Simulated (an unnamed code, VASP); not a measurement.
# Two plane-wave programs on ZnSe

```
CELL_PARAMETERS angstrom
0.00000 2.83242 2.83242
2.90295 0.00000 2.83242
2.90295 2.83242 0.00000
ATOMIC_POSITIONS crystal
Zn 0.00000 0.00000 0.00000
Se 0.25000 0.25000 0.25000
```

Change from the starting cell: uniaxial_x strain +2.5%.

Alike in both runs: task single point; functional HSE06; k mesh 6 × 6 × 6; no spin polarisation.

```csv
,VASP,unnamed code
version,VASP 6.6.1,unnamed code
potentials or method,"VASP PAW PBE potentials, release 64 (Zn, Se)","plane waves, PAW"
plane-wave cutoff (eV),520,420
occupations,"gaussian, width 0.01 eV",fixed
valence electrons in the cell,18,28
```

|  | VASP | unnamed code | unnamed code less VASP |
| --- | --- | --- | --- |
| gap on the k mesh at the Fermi level (eV) | 2.26 | 2.28 | +0.011 |
| pressure (GPa) | -0.3 | -0.3 | -0.02 |
| traceless stress, the component that is largest in VASP (GPa) | -0.64 | -0.64 | +0.001 |

VASP's potentials hold 18 valence electrons a cell and the unnamed code's 28, so a difference there can come from the potentials and not from the codes. The unnamed code's warnings: stress exchange threshold loose, stress scf threshold loose.

Cost of the runs:

|  | VASP | unnamed code |
| --- | --- | --- |
| wall time | not given | 82 s |
| run on | 2 cores (one MPI rank each) | 4 threads |
| processor | AMD EPYC 9R45 (Zen 5) | Arm Neoverse N1 |
| launch command | `mpirun -np 2 vasp_std > vasp.out` | `dft run input.yaml --threads 4 --pin off --max-ram 5529MiB --backend cpu --events-out ev --progress --plain --runs-dir out` |

Each run was timed once on a host shared with other jobs, which can slow it. A time includes anything else that the run computed. The unnamed code was a development build.
